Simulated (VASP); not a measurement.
Wanted: the native input for a VASP 6.6.1 run.

```
Task                   : electric field gradients
Functional             : PBEsol
Potentials or basis    : VASP PAW PBE potentials, release 64 (Ba_sv)
Cutoff                 : 400 eV
k mesh                 : 10 × 10 × 10
Occupations            : fermi-dirac, width 0.05 eV
Spin                   : no spin polarisation
Dipole correction      : no
Further INCAR settings : ALGO = Normal; EDIFF = 1e-08; NBANDS = 11
```

The structure of Ba lies in POSCAR:

```
Ba
1.0
   -2.4750000000      2.5000000000      2.5000000000
    2.5000000000     -2.4750000000      2.5000000000
    2.5000000000      2.5000000000     -2.4750000000
Ba
1
Direct
    0.0000000000      0.0000000000      0.0000000000
```

This cell differs from its parent crystal: equal xy, yz and zx shear strains of +1 %.

One way to write it, as run:

INCAR

```
ALGO = Normal
EDIFF = 1E-8
ENCUT = 400
GGA = PS
GGA_COMPAT = False
ISIF = 2
ISMEAR = -1
LASPH = True
LCHARG = False
LEFG = True
LREAL = False
LWAVE = False
NBANDS = 11
NELM = 120
PREC = Accurate
SIGMA = 0.05
```

KPOINTS

```
k-points
0
Gamma
  10 10 10
```

Potentials or basis: VASP PAW PBE potentials, release 64 (Ba_sv).

Launch:

```console
$ cat potpaw_PBE.64/Ba_sv/POTCAR > POTCAR
$ mpirun -np 1 vasp_std > vasp.out
```

It gave:

```json
{
  "Pressure": "-0.6 GPa",
  "Band gap on the k mesh": "zero (bands 5 and 6 overlap by 0.88 eV)",
  "Largest electric field gradient by atom": "Ba -4.7 V/Å²"
}
```

Caveat: the cell differs from its parent crystal (equal xy, yz and zx shear strains of +1 %); without QUAD_EFG the Cq values of the log hold for a quadrupole moment of 1 mb, not for the nuclei; the PAW data sets were made with another functional, which shifts forces and pressure a little; spin-orbit coupling is left out, which moves the levels of the heavy elements.

It took 49 s on 1 thread of Intel Xeon 8481C (shared host), peak memory 0.19 GiB.
